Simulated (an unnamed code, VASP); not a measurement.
**TaBiO in VASP and in the unnamed code**

```
Ta Bi O
1.0
     0.00000    2.43536    7.16996
     1.68374    0.00000    7.16996
     1.68374    2.43536    0.00000
Ta Bi O
1 1 1
Cartesian
  1.6837 2.4354 4.7170
  1.6837 2.4354 9.5735
  1.6837 2.4354 0.0493
```

Change from the starting cell: species swapped into the TaNbW type (Fmm2, No. 42).

Alike in both runs: task relaxation of cell and atoms; functional PBE; k mesh 5 × 5 × 5; occupations gaussian, width 0.15 eV; no spin polarisation.

|  | VASP | unnamed code |
| --- | --- | --- |
| version | VASP 6.6.1 | unnamed code |
| potentials or method | VASP PAW PBE potentials, release 64 (Ta_pv, Bi_d, O), cutoff 600 eV | scalar-relativistic, plane waves, PAW |
| valence electrons in the cell | 32 | 34 |

|  | VASP | unnamed code | unnamed code less VASP |
| --- | --- | --- | --- |
| gap on the k mesh at the Fermi level, each at its own relaxed structure (eV) | none | none | - |
| relaxed volume (Å³/atom) | 22.36 | 22.73 | +0.377 |
| relaxed cell length with the largest relative difference (Å) | 7.484 | 7.588 | +0.1035 |

A gap of «none» marks a metal or a gap that the smearing closes. VASP's potentials hold 32 valence electrons a cell and the unnamed code's 34, so a difference there can come from the potentials and not from the codes.

The k mesh is coarse, so the values compare programs but aren't converged. Spin-orbit coupling is off throughout.

Run times:

|  | VASP | unnamed code |
| --- | --- | --- |
| wall time | not given | 78 s |
| run on | 1 core | 1 thread |
| processor | Intel Xeon 8259CL | Arm Neoverse V2 |
| launch command | `mpirun -np 1 vasp_std > vasp.out` | `dft run input.yaml --threads 1 --pin off --max-ram 2560MiB --backend cpu --events-out ev --progress --plain --runs-dir out` |

Each run was timed once on a host shared with other jobs, which can slow it. The unnamed code's time covers its whole relaxation, of 17 steps. The unnamed code was a development build. These times show the scale of the cost.
